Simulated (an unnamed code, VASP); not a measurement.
**One calculation of Ag, two programs**

```
Ag
1.0
     2.88932    0.00000    0.00000
    -1.44466    2.50223    0.00000
     0.00000    0.00000   33.31374
Ag
5
Direct
  0.00000 0.00000 0.21012
  0.66667 0.33333 0.28110
  0.33333 0.66667 0.35193
  0.00000 0.00000 0.42275
  0.66667 0.33333 0.49340
```

Alike in both runs: task single point; functional r2SCAN; dispersion rVV10; k mesh 15 × 15 × 1; occupations methfessel-paxton of order 1, width 0.1 eV; no spin polarisation.

```csv
,VASP,unnamed code
version,VASP 6.6.1,unnamed code
potentials or method,"VASP PAW PBE potentials, release 64 (Ag)","scalar-relativistic, plane waves, PAW"
plane-wave cutoff (eV),440,500
valence electrons in the cell,55,95
```

|  | VASP | unnamed code | unnamed code less VASP |
| --- | --- | --- | --- |
| gap on the k mesh at the Fermi level (eV) | none | none | - |
| rms of the force components (eV/Å) | 0.014 | 0.009 | -0.0052 |

VASP's potentials were made for PBE, not for r2SCAN. Atom by atom the forces differ by 0.008 eV/Å (rms over components). A gap of «none» marks a metal or a gap that the smearing closes. VASP's potentials hold 55 valence electrons a cell and the unnamed code's 95, so a difference there can come from the potentials and not from the codes. The unnamed code's warnings: xc potential rough in thin density.

How long it took:

|  | VASP | unnamed code |
| --- | --- | --- |
| wall time | not given | 51 s |
| run on | 1 core | 4 threads |
| processor | virtual AMD Turin | Arm Neoverse V1 |
| launch command | `mpirun -np 1 vasp_std > vasp.out` | `dft run input.yaml --threads 4 --pin off --max-ram 10240MiB --backend cpu --events-out ev --progress --plain --runs-dir out` |

Each time is that of a single run on a shared host, so it is rough. A run may also have computed things that aren't shown. The unnamed code was a development build.
